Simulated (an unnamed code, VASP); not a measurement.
**SiC: VASP beside the unnamed code**

```xyz
4
Lattice="3.1068 0.0000 0.0000 -1.5534 2.6623 0.0000 0.0000 0.0000 5.0654" Properties=species:S:1:pos:R:3 pbc="T T T"
Si    0.0000    1.7744   -0.0025
Si    1.5534    0.8879    2.5302
C     0.0000    1.7701    1.9020
C     1.5534    0.8922    4.4347
```

Change from the starting cell: strained cell.

Alike in both runs: functional PBEsol; k mesh 8 × 8 × 6; occupations gaussian, width 0.02 eV; no spin polarisation.

The unnamed code relaxed the structure, and its values are those at the end. VASP's run is a single point on that final structure, the one shown.

|  | VASP | unnamed code |
| --- | --- | --- |
| version | VASP 6.6.1 | unnamed code |
| potentials or method | VASP PAW PBE potentials, release 64 (Si, C) | scalar-relativistic, plane waves, PAW |
| plane-wave cutoff (eV) | 600 | 420 |
| valence electrons in the cell | 16 | 16 |

VASP gave:

```
gap on the k mesh at the Fermi level (eV) : 2.34
least direct gap on the mesh (eV)         : 3.77
pressure (GPa)                            : -2.6
```

Task: Estimate the unnamed code's values.

Result: gap on the k mesh at the Fermi level (eV): 2.35; least direct gap on the mesh (eV): 3.78; pressure (GPa): -2.8.

VASP's potentials were made for PBE, not for PBEsol, and the unnamed code warns of the same on its side. The unnamed code's warnings: stress scf threshold loose.

How long it took:

- unnamed code: 2.6 s of wall time on 8 threads of an AMD EPYC 7R43 (Zen 3), started by `dft run input.yaml --threads 8 --pin off --max-ram 22528MiB --backend cpu --events-out ev --progress --plain --runs-dir out`.

Each time is that of a single run on a host shared with other jobs, which can slow it. The unnamed code's time covers its whole relaxation, of 4 steps. The unnamed code was a development build.
